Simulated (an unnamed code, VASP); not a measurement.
## HfH8 in VASP and in the unnamed code

File INCAR:

```
SYSTEM = HfH8
PREC = Accurate
ENCUT = 600
EDIFF = 1E-7
ISMEAR = 0
SIGMA = 0.1
LREAL = .FALSE.
LASPH = .TRUE.
NELM = 80
ALGO = Normal
ISIF = 3
LWAVE = .FALSE.
LCHARG = .FALSE.
GGA = PE
IBRION = 2
NSW = 90
EDIFFG = -0.04
```

File KPOINTS:

```
regular mesh
0
G
  6 6 6
  0 0 0
```

The input POSCAR:

```
HfH8
1.0
   -3.4672160700      3.4672160700      1.6225998600
    3.4672160700     -3.4672160700      1.6225998600
    3.4672160700      3.4672160700     -1.6225998600
Hf H
1 8
Direct
    0.0000000000      0.0000000000      0.0000000000
    0.3381524400      0.3381524400      0.6763048800
    0.6618475600      0.6618475600      0.3236951200
    0.6618475600      0.3381524400      0.0000000000
    0.0000000000      0.6707217700      0.6707217700
    0.3292782300      0.0000000000      0.3292782300
    0.6707217700      0.0000000000      0.6707217700
    0.0000000000      0.3292782300      0.3292782300
    0.3381524400      0.6618475600      0.0000000000
```

Input for the unnamed code:

```yaml
crystal:
  lattice:
    - [-3.46721607, 3.46721607, 1.62259986]
    - [3.46721607, -3.46721607, 1.62259986]
    - [3.46721607, 3.46721607, -1.62259986]
  atoms:
    - { symbol: Hf, position: [0.0, 0.0, 0.0] }
    - { symbol: H, position: [0.33815244, 0.33815244, 0.67630488] }
    - { symbol: H, position: [0.66184756, 0.66184756, 0.32369512] }
    - { symbol: H, position: [0.66184756, 0.33815244, 0.0] }
    - { symbol: H, position: [0.0, 0.67072177, 0.67072177] }
    - { symbol: H, position: [0.32927823, 0.0, 0.32927823] }
    - { symbol: H, position: [0.67072177, 0.0, 0.67072177] }
    - { symbol: H, position: [0.0, 0.32927823, 0.32927823] }
    - { symbol: H, position: [0.33815244, 0.66184756, 0.0] }
basis:
  ecutwfc: 420
kpoints:
  mp_grid: { grid: [6, 6, 6] }
hamiltonian:
  xc: pbe
scf:
  occupations: { method: gaussian, width: 0.1 }
  lower_state_search: "off"
output:
  forces: true
  stress: true
  eigenvalues: true
relax:
  adjacent_minimum: "off"
  f_tol: 0.04
  max_steps: 70
  cell: { stress_tol: 0.4 }
```

Change from the starting cell: species swapped into the TiPt8 type (I4/mmm, No. 139).

Alike in both runs: task relaxation of cell and atoms; functional PBE; k mesh 6 × 6 × 6; occupations gaussian, width 0.1 eV; no spin polarisation.

```csv
,VASP,unnamed code
version,VASP 6.6.1,unnamed code
potentials or method,"VASP PAW PBE potentials, release 64 (Hf_pv, H), cutoff 600 eV","scalar-relativistic, plane waves, PAW"
valence electrons in the cell,18,34
```

VASP gave:

- gap on the k mesh at the Fermi level, each at its own relaxed structure (eV): none
- relaxed volume (Å³/atom): 5.50
- relaxed cell length with the largest relative difference (Å): 4.157

**Question.** Estimate the unnamed code's values.

**Answer.** gap on the k mesh at the Fermi level, each at its own relaxed structure (eV): none; relaxed volume (Å³/atom): 5.45; relaxed cell length with the largest relative difference (Å): 4.141.

A gap of «none» marks a metal or a gap that the smearing closes. VASP's potentials hold 18 valence electrons a cell and the unnamed code's 34, so a difference there can come from the potentials and not from the codes.

Neither program's run includes spin-orbit coupling. Noted on VASP's run: the volume moved by over 15 %.

Cost of the runs:

- unnamed code: 142 s of wall time on 1 thread of an Arm Neoverse N1, started by `dft run input.yaml --threads 1 --pin off --max-ram 2560MiB --backend cpu --events-out ev --progress --plain --runs-dir out`.

Each time is that of a single run on a shared host, so it is rough. The unnamed code's time covers its whole relaxation, of 19 steps. The unnamed code was a development build. These times show the scale of the cost.
